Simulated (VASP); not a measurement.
A run of VASP 6.6.1 is set up as follows.

Contents of POSCAR:

```
GaP
1.0
   -0.1005221630      2.7338930959      2.7338930959
    2.7338930959     -0.1005221630      2.7338930959
    2.7338930959      2.7338930959     -0.1005221630
Ga P
1 1
Direct
   -0.0021576819     -0.0021576819     -0.0021576819
    0.2521576819      0.2521576819      0.2521576819
```

File INCAR.step1:

```
PREC = Accurate ; ENCUT = 520
ISMEAR = -1 ; SIGMA = 0.02
LREAL = F ; LASPH = T
NELM = 150 ; LNONCOLLINEAR = T
MAGMOM = 0 0 0 0 0 0 ; LSORBIT = T
GGA_COMPAT = F ; NBANDS = 30
GGA = PE ; ALGO = Normal
EDIFF = 1E-4 ; LWAVE = T
LCHARG = F
```

Contents of INCAR.step2:

```
PREC = Accurate ; ENCUT = 520
EDIFF = 1E-6 ; ISMEAR = -1
SIGMA = 0.02 ; LREAL = F
LASPH = T ; NELM = 150
ALGO = Normal ; ISIF = 2
LWAVE = F ; LCHARG = T
LNONCOLLINEAR = T ; MAGMOM = 0 0 0 0 0 0
LORBIT = 11 ; LSORBIT = T
GGA_COMPAT = F ; LORBMOM = T
METAGGA = R2SCAN ; LMIXTAU = T
LVHAR = T ; NBANDS = 30
ISTART = 1
```

Contents of KPOINTS:

```
regular mesh
0
Gamma
  8 8 8
```

Potentials or basis: VASP PAW PBE potentials, release 64 (Ga_d, P).

The run is started by

```bash
$ cat potpaw_PBE.64/Ga_d/POTCAR potpaw_PBE.64/P/POTCAR > POTCAR
$ cp INCAR.step1 INCAR
$ mpirun -np 1 vasp_ncl > vasp.out
$ cp INCAR.step2 INCAR
$ mpirun -np 1 vasp_ncl > vasp.out
```

**Question.** Predict the net moment.

**Answer.** 0.00 μB per cell.

**Question.** What does it give for the largest force?

**Answer.** 0.004 eV/Å.

**Question.** Estimate the pressure.

**Answer.** -4.8 GPa.

Moments on the atoms (μB; x, y, z):
```
Ga  0.00 0.00 0.00
P   0.00 0.00 0.00
```

Caveat: the cell differs from its parent crystal (epitaxial 111 strain +4.0%); the cell stands under tension; the PAW data sets were made with another functional, which shifts forces and pressure a little.

Run time: the r2SCAN single point with spin-orbit coupling behind this (2 atoms in its input) took 21 min of wall time on one MPI rank of AMD EPYC 9R45 (Zen 5). The host was shared, so the time is rough.
